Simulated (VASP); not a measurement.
# Re (Fm-3m) in VASP: a series of runs

Runs on Re. Level: PBEsol. Tasks: relaxation of volume and atoms at fixed shape, single point.

Everything below comes from runs of VASP 6.6.1. Logs are shortened: lines on timing, memory, paths and dates and some standing lists are left out, and cuts for length are marked.

## Step 1: The cell of the first run

It takes space group Fm-3m (No. 225, cubic). The conventional cell has a = 3.890 Å, b = 3.890 Å, c = 3.890 Å, α = 90.00°, β = 90.00°, γ = 90.00°. Within 3.6 Å of Re (site symmetry m-3m) lie 12 Re at 2.75 Å.

This isn't the form of Re at room conditions, which is hcp.

## Step 2: Relaxation of volume and atoms at fixed shape, PBEsol

INCAR

```
PREC     = Accurate       # precision mode
ENCUT    = 600            # plane-wave cutoff, eV
EDIFF    = 1E-7           # SCF threshold, eV
ISMEAR   = -1             # smearing method
SIGMA    = 0.05           # smearing width, eV
LREAL    = False          # projectors in reciprocal space
LASPH    = True           # aspherical terms in the spheres
NELM     = 120            # most SCF steps
ALGO     = Normal         # electronic algorithm
ISIF     = 8              # what is computed and relaxed
LWAVE    = False          # write WAVECAR
LCHARG   = False          # write CHGCAR
GGA      = PS             # functional
IBRION   = 2              # ionic algorithm
NSW      = 80             # ionic steps
EDIFFG   = -0.03          # ionic threshold
GGA_COMPAT= False        
NELMIN   = 4
```

KPOINTS

```
regular mesh
0
Gamma
  5 5 5
```

POSCAR

```
Re
1.0
    3.8900000000      0.0000000000      0.0000000000
    0.0000000000      3.8900000000      0.0000000000
    0.0000000000      0.0000000000      3.8900000000
Re
4
Direct
    0.0000000000      0.0000000000      0.0000000000
    0.0000000000      0.5000000000      0.5000000000
    0.5000000000      0.0000000000      0.5000000000
    0.5000000000      0.5000000000      0.0000000000
```

Potentials or basis: VASP PAW PBE potentials, release 64 (Re).

On the command line:

```sh
> cat potpaw_PBE.64/Re/POTCAR > POTCAR
> mpirun -np 1 vasp_std > vasp.out
```

OUTCAR:

```text
PREC = Accurate
   ENCUT = 600
   EDIFF = 1E-7
   ISMEAR = -1
   LREAL = False
   LASPH = True
   NELM = 120
   ISIF = 8
   GGA = PS
   IBRION = 2
   NSW = 80
   EDIFFG = -0.03
   NELMIN = 4

 ion  position               nearest neighbor table
   1  0.000  0.000  0.000-   2 2.75   3 2.75   4 2.75   2 2.75   3 2.75   2 2.75   4 2.75   2 2.75
                             3 2.75   4 2.75   3 2.75   4 2.75
   2  0.000  0.500  0.500-   1 2.75   3 2.75   4 2.75   1 2.75   4 2.75   1 2.75   3 2.75   1 2.75
                             3 2.75   4 2.75   4 2.75   3 2.75
   3  0.500  0.000  0.500-   1 2.75   2 2.75   4 2.75   1 2.75   4 2.75   2 2.75   4 2.75   4 2.75
                             1 2.75   2 2.75   1 2.75   2 2.75
   4  0.500  0.500  0.000-   1 2.75   2 2.75   3 2.75   2 2.75   3 2.75   1 2.75   3 2.75   3 2.75
                             1 2.75   2 2.75   2 2.75   1 2.75

  LATTYP: Found a simple cubic cell.
 ALAT       =     3.8900000000

  Lattice vectors:

 A1 = (   3.8900000000,   0.0000000000,   0.0000000000)
 A2 = (   0.0000000000,   3.8900000000,   0.0000000000)
 A3 = (   0.0000000000,   0.0000000000,   3.8900000000)

Analysis of symmetry for initial positions (statically):
=====================================================================
 Subroutine PRICEL returns following result:

  LATTYP: Found a face centered cubic cell.
 ALAT       =     3.8900000000

  Lattice vectors:

 A1 = (   1.9450000000,  -1.9450000000,   0.0000000000)
 A2 = (   1.9450000000,   0.0000000000,   1.9450000000)
 A3 = (   0.0000000000,  -1.9450000000,   1.9450000000)

   4 primitive cells build up your supercell.

 Routine SETGRP: Setting up the symmetry group for a
 simple cubic supercell.

 Subroutine GETGRP returns: Found 48 space group operations
 (whereof 48 operations were pure point group operations)
 out of a pool of 48 trial point group operations.

The static configuration has the point symmetry O_h .

Analysis of symmetry for dynamics (positions and initial velocities):
=====================================================================
 Subroutine PRICEL returns following result:

  LATTYP: Found a face centered cubic cell.
 ALAT       =     3.8900000000

  Lattice vectors:

 A1 = (   1.9450000000,  -1.9450000000,   0.0000000000)
 A2 = (   1.9450000000,   0.0000000000,   1.9450000000)
 A3 = (   0.0000000000,  -1.9450000000,   1.9450000000)

   4 primitive cells build up your supercell.

 Routine SETGRP: Setting up the symmetry group for a
 simple cubic supercell.

 Subroutine GETGRP returns: Found 48 space group operations
 (whereof 48 operations were pure point group operations)
 out of a pool of 48 trial point group operations.

The dynamic configuration has the point symmetry O_h .

 Subroutine INISYM returns: Found 48 space group operations
 (whereof 48 operations are pure point group operations),
 and found     4 'primitive' translations

----------------------------------------------------------------------------------------

                                     Primitive cell

  volume of cell :      14.7160

  direct lattice vectors                    reciprocal lattice vectors
     1.945000000 -1.945000000  0.000000000     0.257069409 -0.257069409 -0.257069409
     1.945000000  0.000000000  1.945000000     0.257069409  0.257069409  0.257069409
     0.000000000 -1.945000000  1.945000000    -0.257069409 -0.257069409  0.257069409

  length of vectors
     2.750645379  2.750645379  2.750645379     0.445257277  0.445257277  0.445257277

  position of ions in fractional coordinates (direct lattice)
     0.000000000  0.000000000  0.000000000

  ion indices of the primitive-cell ions
   primitive index   ion index
                 1           1

----------------------------------------------------------------------------------------

 KPOINTS: regular mesh

Automatic generation of k-mesh.
 Grid dimensions read from file:
 generate k-points for:    5    5    5

 Generating k-lattice:

  Cartesian coordinates                     Fractional coordinates (reciprocal lattice)
     0.051413882  0.000000000  0.000000000     0.200000000  0.000000000  0.000000000
     0.000000000  0.051413882  0.000000000     0.000000000  0.200000000  0.000000000
     0.000000000  0.000000000  0.051413882     0.000000000  0.000000000  0.200000000

  Length of vectors
     0.051413882  0.051413882  0.051413882

  Shift w.r.t. Gamma in fractional coordinates (k-lattice)
     0.000000000  0.000000000  0.000000000

 Subroutine IBZKPT returns following result:
 ===========================================

 Found     10 irreducible k-points:

 Following reciprocal coordinates:
            Coordinates               Weight
  0.000000  0.000000  0.000000      1.000000
  0.200000  0.000000  0.000000      6.000000
  0.400000  0.000000  0.000000      6.000000
  0.200000  0.200000  0.000000     12.000000
  0.400000  0.200000  0.000000     24.000000
  0.400000  0.400000  0.000000     12.000000
  0.200000  0.200000  0.200000      8.000000
  0.400000  0.200000  0.200000     24.000000
  0.400000  0.400000  0.200000     24.000000
  0.400000  0.400000  0.400000      8.000000
   k-points           NKPTS =     10   k-points in BZ     NKDIM =     10   number of bands    NBANDS=     18
   number of dos      NEDOS =    301   number of ions     NIONS =      4
   total plane-waves  NPLWV =  32768
   dimension x,y,z NGX =    32 NGY =   32 NGZ =   32
   dimension x,y,z NGXF=    64 NGYF=   64 NGZF=   64
   ions per type =               4
   NGX,Y,Z   is equivalent  to a cutoff of  13.68, 13.68, 13.68 a.u.
   NGXF,Y,Z  is equivalent  to a cutoff of  27.35, 27.35, 27.35 a.u.
 SYSTEM =  unknown system
   PREC   = accura    normal or accurate (medium, high low for compatibility)
   ISTART =      0    job   : 0-new  1-cont  2-samecut
   ICHARG =      2    charge: 1-file 2-atom 10-const
   ISPIN  =      1    spin polarized calculation?
   LNONCOLLINEAR =      F non collinear calculations
   LSORBIT =      F    spin-orbit coupling
   LASPH  =      T    aspherical Exc in radial PAW
   ENCUT  =  600.0 eV  44.10 Ry    6.64 a.u.   7.77  7.77  7.77*2*pi/ulx,y,z
   NELM   =    120;   NELMIN=  4; NELMDL= -5     # of ELM steps
   EDIFF  = 0.1E-06   stopping-criterion for ELM
   LREAL  =      F    real-space projection
   EDIFFG = -.3E-01   stopping-criterion for IOM
   NSW    =     80    number of steps for IOM
   IBRION =      2    ionic relax: 0-MD 1-quasi-New 2-CG
   NFREE  =      1    steps in history (QN), initial steepest desc. (CG)
   ISIF   =      8    stress and relaxation
   ISYM   =      2    0-nonsym 1-usesym 2-fastsym
   POTIM  = 0.5000    time-step for ionic-motion
   TEBEG  =    0.0;   TEEND  =   0.0 temperature during run
   PSTRESS=    0.0 pullay stress
   NELECT =      28.0000    total number of electrons
   NUPDOWN=      -1.0000    fix difference up-down
   EMIN   =  10.00;   EMAX   =-10.00  energy-range for DOS
   EFERMI =   0.00;   METHOD = LEGACY
   ISMEAR =    -1;   SIGMA  =   0.05  broadening in eV -4-tet -1-fermi 0-gaus
   EFERMI_NEDOS =   21; number of points for ismear=-14 and -15
   IALGO  =     38    algorithm
   IMIX   =      4    mixing-type and parameters
     AMIX     =   0.40;   BMIX     =  1.00
     AMIX_MAG =   1.60;   BMIX_MAG =  1.00
  volume/ion in A,a.u.               =      14.72        99.31
  Fermi-wavevector in a.u.,A,eV,Ry     =   1.277942  2.414961 22.220171  1.633136
  Thomas-Fermi vector in A             =   2.410513
   LORBIT       =      0    0 simple, 1 ext, 2 COOP (PROOUT), +10 PAW based schemes
   GGA     = PS    functional components
   LHFCALC =     F    Hartree Fock is set to
   AEXX    =    0.0000 exact exchange contribution
   IVDW    =     0    specifies the selected vdW correction
   LEPSILON=     F    determine dielectric tensor
   LRPA    =     F    only Hartree local field effects (RPA)
 conjugate gradient relaxation of ions
 non-spin polarized calculation
  energy-cutoff  :      600.00
  volume of cell :       58.86
 maximum number of plane-waves:      1973
 NGX is ok and might be reduce to    32

--------------------------------------- Ionic step        1  -------------------------------------------

 number of electron      27.9999998 magnetization

 Free energy of the ion-electron system (eV)
  ---------------------------------------------------
  ext. energy  EPLUGINS =         0.00000000
  ---------------------------------------------------
  free energy    TOTEN  =       -53.19773079 eV

  energy without entropy =      -53.16095560  energy(sigma->0) =      -53.17934320

------------------------ aborting loop because EDIFF is reached ----------------------------------------

  FORCE on cell =-STRESS in cart. coord.  units (eV):
  Direction    XX          YY          ZZ          XY          YZ          ZX
  --------------------------------------------------------------------------------------
  -------------------------------------------------------------------------------------
  Total       -0.9437227     -0.9437227     -0.9437227      0.0000000      0.0000000     -0.0000000
  in kB      -25.6865730    -25.6865730    -25.6865730      0.0000000      0.0000000     -0.0000000
  external PRESSURE =     -25.6865730 kB  Pullay stress =       0.0000000 kB

 VOLUME and BASIS-vectors are now :
 -----------------------------------------------------------------------------
  energy-cutoff  :      600.00
  volume of cell :       58.86
      direct lattice vectors                 reciprocal lattice vectors
     3.890000000  0.000000000  0.000000000     0.257069409  0.000000000  0.000000000
     0.000000000  3.890000000  0.000000000     0.000000000  0.257069409  0.000000000
     0.000000000  0.000000000  3.890000000     0.000000000  0.000000000  0.257069409
[... 39 lines left out ...]
 POSITION                                       TOTAL-FORCE (eV/Angst)
 -----------------------------------------------------------------------------------
      3.84572      3.84572      3.84572         0.000000     -0.000000     -0.000000
      3.84572      1.92286      1.92286        -0.000000     -0.000000      0.000000
      1.92286      0.00000      1.92286        -0.000000      0.000000      0.000000
      1.92286      1.92286      3.84572         0.000000      0.000000      0.000000
 -----------------------------------------------------------------------------------
    total drift:                                0.000000      0.000000     -0.000000

  FREE ENERGIE OF THE ION-ELECTRON SYSTEM (eV)
  ---------------------------------------------------
  free  energy   TOTEN  =       -53.1426690796 eV

  energy  without entropy=      -53.1068210384  energy(sigma->0) =      -53.12474506

--------------------------------------- Ionic step        3  -------------------------------------------

 number of electron      27.9999997 magnetization

 Free energy of the ion-electron system (eV)
  ---------------------------------------------------
  ext. energy  EPLUGINS =         0.00000000
  ---------------------------------------------------
  free energy    TOTEN  =       -53.20082890 eV

  energy without entropy =      -53.16422502  energy(sigma->0) =      -53.18252696

 E-fermi :   8.0929     XC(G=0): -13.8545

 val. band max:        7.8526746602   @ k =   0.4000   0.2000   0.2000
 cond. band min:       8.1176637129   @ k =   0.4000   0.4000   0.0000
 fundamental gap:      0.2649890527
 Fermi energy:         8.0928980274

 k-point     1 :       0.0000    0.0000    0.0000
  band No.  band energies     occupation
      1      -2.1428      2.00000
      2       1.1523      2.00000
      3       1.1523      2.00000
      4       1.1523      2.00000
      5       2.0492      2.00000
      6       2.0492      2.00000
[... 10 lines left out ...]
     17      11.8831      0.00000
     18      11.8831      0.00000
[... 209 lines left out ...]
 POSITION                                       TOTAL-FORCE (eV/Angst)
 -----------------------------------------------------------------------------------
      0.00000      0.00000      0.00000         0.000000      0.000000     -0.000000
      0.00000      1.94083      1.94083        -0.000000     -0.000000      0.000000
      1.94083      0.00000      1.94083        -0.000000      0.000000     -0.000000
      1.94083      1.94083      0.00000         0.000000     -0.000000      0.000000
 -----------------------------------------------------------------------------------
    total drift:                                0.000000     -0.000000     -0.000000

  FREE ENERGIE OF THE ION-ELECTRON SYSTEM (eV)
  ---------------------------------------------------
  free  energy   TOTEN  =       -53.2008288958 eV

  energy  without entropy=      -53.1642250246  energy(sigma->0) =      -53.18252696

 reached required accuracy - stopping structural energy minimisation
```

It took 64 s on 1 thread of Intel Xeon 8481C, shared host; peak memory 0.19 GiB.

Results:

* Free energy: -53.2008 eV
* Relaxed volume: 14.62 Å³/atom
* Relaxed cell: a = 3.882 Å, b = 3.882 Å, c = 3.882 Å, α = 90.00°, β = 90.00°, γ = 90.00°
* Space group after relaxing (to 0.1 Å): Fm-3m (No. 225)
* Energy gained by relaxing: 0.8 meV/atom
* Ionic steps: 3
* Pressure after relaxing: 0.0 GPa
* Band gap on the k mesh: zero (bands 14 and 15 overlap by 3.72 eV)

The path:
```csv
step,energy change (eV),largest force (eV/Å),pressure (GPa),volume (Å³)
1,0.0000,0.0000,-2.57,58.86
2,0.0551,0.0000,11.93,56.88
3,-0.0031,0.0000,-0.03,58.49
```

Final structure:
```
Re
1.0
     3.88167    0.00000    0.00000
     0.00000    3.88167    0.00000
     0.00000    0.00000    3.88167
Re
4
Direct
  0.00000 0.00000 0.00000
  0.00000 0.50000 0.50000
  0.50000 0.00000 0.50000
  0.50000 0.50000 0.00000
```

Caveat: the PAW data sets were made with another functional, which shifts forces and pressure a little; spin-orbit coupling is left out, which moves the levels of the heavy elements.

## Step 3: Single point, PBEsol

This run uses another cell than the first one, of 14.62 Å³/atom.

INCAR

```
SYSTEM = Re
  PREC = Accurate
  ENCUT = 600
  EDIFF = 1E-6
  ISMEAR = -1
  SIGMA = 0.05
  LREAL = .False.
  LASPH = .True.
  NELM = 120
  ALGO = Normal
  ISIF = 2
  LWAVE = .False.
  LCHARG = .True.
  GGA = PS
  LELF = .True.
  LVHAR = .True.
  NBANDS = 22
  GGA_COMPAT = .False.
```

KPOINTS

```
regular mesh
0
Gamma
  5 5 5
  0 0 0
```

POSCAR

```
Re
1.0
    3.8813246305      0.0000000000      0.0000000000
    0.0000000000      3.8813246305      0.0000000000
    0.0000000000      0.0000000000      3.8813246305
Re
4
Direct
    0.0000000000      0.0000000000      0.0000000000
    0.0000000000      0.5000000000      0.5000000000
    0.5000000000      0.0000000000      0.5000000000
    0.5000000000      0.5000000000      0.0000000000
```

Potentials or basis: VASP PAW PBE potentials, release 64 (Re).

On the command line:

```sh
> cat potpaw_PBE.64/Re/POTCAR > POTCAR
> mpirun -np 1 vasp_std > vasp.out
```

It took 20 s on 1 thread of Intel Xeon 8481C, shared host; peak memory 0.18 GiB.

The run converged. Its results:

```yaml
Free_energy: -53.2007 eV
Pressure: 0.1 GPa
Band_gap_on_the_k_mesh: zero (bands 14 and 15 overlap by 3.72 eV)
```

Levels at points of the mesh, in eV from the Fermi level:
```tsv
k point	band 9	band 10	band 11	band 12	band 13	band 14	band 15	band 16	band 17	band 18
(0.00, 0.00, 0.00)	-1.96	-1.96	1.25	1.25	2.81	2.81	2.81	3.79	3.79	3.80
```

Caveat: the PAW data sets were made with another functional, which shifts forces and pressure a little; spin-orbit coupling is left out, which moves the levels of the heavy elements.

The gap in the log of VASP goes by the Fermi energy; the results here count the filled bands.